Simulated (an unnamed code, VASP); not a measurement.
# ZrB2 in VASP and in the unnamed code

The input INCAR:

```
SYSTEM = ZrB2
ALGO = Normal
EDIFF = 1E-6
EDIFFG = -0.001
ENCUT = 600
GGA = CA
IBRION = 2
ISIF = 3
ISMEAR = -1
LASPH = .True.
LCHARG = .False.
LREAL = .False.
LWAVE = .False.
NELM = 80
NSW = 80
PREC = Accurate
SIGMA = 0.15
```

KPOINTS

```
k-points
0
Gamma
  21 21 18
  0 0 0
```

POSCAR

```
ZrB2
1.0
    3.1331377656      0.0000000000      0.0000000000
   -1.5665688828      2.7133768986      0.0000000000
    0.0000000000      0.0000000000      3.4886953752
Zr B
1 2
Direct
    0.0000000000      0.0000000000      0.0000000000
    0.3333333333      0.6666666667      0.5000000000
    0.6666666667      0.3333333333      0.5000000000
```

Input for the unnamed code:

```yaml
crystal:
  lattice:
    - [3.1331377656, 0.0, 0.0]
    - [-1.5665688828, 2.7133768986, 0.0]
    - [0.0, 0.0, 3.4886953752]
  atoms:
    - { symbol: Zr, position: [0.0, 0.0, 0.0] }
    - { symbol: B, position: [0.3333333333, 0.6666666667, 0.5] }
    - { symbol: B, position: [0.6666666667, 0.3333333333, 0.5] }
basis:
  ecutwfc: 420
kpoints:
  mp_grid: { grid: [21, 21, 18] }
hamiltonian:
  xc: lda
  pseudopotentials: { kind: paw, paw: { folder: soft_1 } }
scf:
  occupations: { method: fermi_dirac, width: 0.15 }
output:
  forces: true
  stress: true
  eigenvalues: true
relax:
  adjacent_minimum: "off"
  f_tol: 0.001
  max_steps: 60
  cell: { stress_tol: 0.01 }
```

Alike in both runs: task relaxation of cell and atoms; functional LDA; k mesh 21 × 21 × 18; occupations fermi-dirac, width 0.15 eV; no spin polarisation.

|  | VASP | unnamed code |
| --- | --- | --- |
| version | VASP 6.6.1 | unnamed code |
| potentials or method | VASP PAW LDA potentials, release 64 (Zr_sv, B), cutoff 600 eV | scalar-relativistic, plane waves, PAW |
| valence electrons in the cell | 18 | 18 |

The unnamed code gave:

```
gap on the k mesh at the Fermi level, each at its own relaxed structure (eV) : none
relaxed volume (Å³/atom)                                                     : 9.89
relaxed cell length with the largest relative difference (Å)                 : 3.489
```

Problem. Estimate VASP's values.

Solution. gap on the k mesh at the Fermi level, each at its own relaxed structure (eV): none; relaxed volume (Å³/atom): 9.91; relaxed cell length with the largest relative difference (Å): 3.491.

LDA's correlation is that of Perdew and Zunger in VASP and of Perdew and Wang (1992) in the unnamed code. A gap of «none» marks a metal or a gap that the smearing closes.

Time and hardware:

- unnamed code: 13 s of wall time on 4 threads of an Arm Neoverse V1, started by `dft run input.yaml --threads 4 --pin off --max-ram 10240MiB --backend cpu --events-out ev --progress --plain --runs-dir out`.

Each time is that of a single run on a shared host, so it is rough. The unnamed code's time covers its whole relaxation, of 4 steps. The unnamed code was a development build.
